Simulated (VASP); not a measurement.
Input of a VASP 6.6.1 run:

The input INCAR:

```
SYSTEM = Cu2IBr
ALGO = Normal ; EDIFF = 1E-6
ENCUT = 600 ; GGA = PE
GGA_COMPAT = .False. ; ISIF = 2
ISMEAR = 0 ; LASPH = .True.
LCHARG = .False. ; LREAL = .False.
LWAVE = .False. ; NBANDS = 26
NELM = 120 ; PREC = Accurate
SIGMA = 0.01
```

Contents of KPOINTS:

```
k-points
0
Gamma
  5 5 5
  0 0 0
```

Contents of POSCAR:

```
Cu2IBr
1.0
    1.9685310000      1.1365320000      6.3876250000
   -1.9685310000      1.1365320000      6.3876250000
    0.0000000000     -2.2730640000      6.3876250000
Cu I Br
2 1 1
Direct
    0.7509690000      0.7509690000      0.7509690000
    0.2490310000      0.2490310000      0.2490310000
    0.0000000000      0.0000000000      0.0000000000
    0.5000000000      0.5000000000      0.5000000000
```

Potentials or basis: VASP PAW PBE potentials, release 64 (Cu, I, Br).

The run is started by

```bash
$ cat potpaw_PBE.64/Cu/POTCAR potpaw_PBE.64/I/POTCAR potpaw_PBE.64/Br/POTCAR > POTCAR
$ mpirun -np 1 vasp_std > vasp.out
```

Question: Estimate the largest force.

Answer: 0.033 eV/Å.

Question: Predict the pressure.

Answer: 0.9 GPa.

Question: Predict the band gap on the k mesh.

Answer: 0.21 eV (least direct gap 0.33 eV).

Stress tensor (GPa, compression positive):
```
1.01 0.00 0.00
0.00 1.01 0.00
0.00 0.00 0.66
```

Caveat: semilocal functionals underestimate gaps, and a narrow one can read as zero; spin-orbit coupling is left out, which moves the levels of the heavy elements. A k mesh can miss the band edges.

Timing: the PBE single point behind this (4 atoms in its input) took 2.8 min of wall time on one MPI rank of Intel Xeon (Emerald Rapids). The host was shared, so the time is rough.
